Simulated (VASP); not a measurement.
**CdF2: relaxation of cell and atoms with revPBE+D4**

CdF2:

```
CELL_PARAMETERS angstrom
0.00000 2.69400 2.69400
2.69400 0.00000 2.69400
2.69400 2.69400 0.00000
ATOMIC_POSITIONS crystal
Cd 0.00000 0.00000 0.00000
F 0.75000 0.75000 0.75000
F 0.25000 0.25000 0.25000
```

```json
{
  "Program": "VASP 6.6.1",
  "Task": "relaxation of cell and atoms",
  "Functional": "revPBE",
  "Dispersion": "D4",
  "Potentials or basis": "VASP PAW PBE potentials, release 64 (Cd, F)",
  "Cutoff": "600 eV",
  "k mesh": "7 × 7 × 7",
  "Occupations": "fermi-dirac, width 0.05 eV",
  "Spin": "non-collinear spin, zero start, spin-orbit coupling",
  "Starting moments": "[[0.0, 0.0, 0.0], [0.0, 0.0, 0.0], [0.0, 0.0, 0.0]] μB",
  "Dipole correction": "no",
  "Further INCAR settings": "ALGO = Normal; EDIFF = 1e-06; IBRION = 2; EDIFFG = -0.01; NSW = 60; ISIF = 3"
}
```

- Relaxed volume: 13.74 Å³/atom
- Relaxed cell: a = 3.878 Å, b = 3.878 Å, c = 3.878 Å, α = 60.00°, β = 60.00°, γ = 60.00°
- Space group after relaxing (to 0.1 Å): Fm-3m (No. 225)
- Energy gained by relaxing: 11.7 meV/atom
- Ionic steps: 3
- Pressure after relaxing: 0.0 GPa
- Net moment: 0.00 μB per cell
- Valence electrons inside the program's atomic spheres: Cd 10.08; F 6.08
- Dispersion energy per atom: -0.331 eV

The path:
```csv
step,energy change (eV),largest force (eV/Å),pressure (GPa),volume (Å³)
1,0.0000,0.0000,5.59,39.10
2,-0.0333,0.0000,-1.06,41.74
3,-0.0350,0.0000,0.02,41.23
```

Final structure:
```xyz
3
Lattice="0.0000 2.7419 2.7419 2.7419 0.0000 2.7419 2.7419 2.7419 0.0000" Properties=species:S:1:pos:R:3 pbc="T T T"
Cd    0.0000    0.0000    0.0000
F     4.1128    4.1128    4.1128
F     1.3709    1.3709    1.3709
```

Moments on the atoms (μB; x, y, z):
```
Cd  0.00 0.00 0.00
F   0.00 0.00 0.00
F   0.00 0.00 0.00
```

It took 2.1 min on 1 thread of Intel(R) Xeon(R) 6975P-C (Granite Rapids) (shared host), peak memory 0.3 GiB.

Caveat: the PAW data sets were made with another functional, which shifts forces and pressure a little. Zero-point motion and thermal expansion aren't in these numbers.
